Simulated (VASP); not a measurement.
TaC6N, 8 atoms in the cell. Symmetry: P6mm, No. 183, hexagonal system. Conventional cell: a = 4.288 Å, b = 4.288 Å, c = 6.701 Å, α = 90.00°, β = 90.00°, γ = 120.00°. Ta (site symmetry 6mm) has 1 N at 1.72 Å within 2.3 Å. C (site symmetry m) has 3 C at 1.43 Å within 1.9 Å. Within 2.3 Å of N (site symmetry 6mm) lie 1 Ta at 1.72 Å. 

| Quantity | Value |
| --- | --- |
| Program | VASP 6.6.1 |
| Task | single point |
| Functional | PBE |
| Potentials or basis | VASP PAW PBE potentials, release 64 (Ta_pv, C, N) |
| Cutoff | 600 eV |
| k mesh | 4 × 4 × 3 |
| Occupations | gaussian, width 0.2 eV |
| Spin | no spin polarisation |
| Dipole correction | no |
| Further INCAR settings | ALGO = Normal; EDIFF = 1e-06; NBANDS = 30 |

Potentials or basis: VASP PAW PBE potentials, release 64 (Ta_pv, C, N).

Run with:

```console
$ cat potpaw_PBE.64/Ta_pv/POTCAR potpaw_PBE.64/C/POTCAR potpaw_PBE.64/N/POTCAR > POTCAR
$ mpirun -np 1 vasp_std > vasp.out
```

Hardware: 1 thread of Intel(R) Xeon(R) Processor (Emerald Rapids) (shared host).

Q: Estimate the wall time of this run.

A: It took 39 s on 1 thread of Intel(R) Xeon(R) Processor (Emerald Rapids) (shared host), peak memory 0.25 GiB. Counts: scf iterations 16, k points 8.
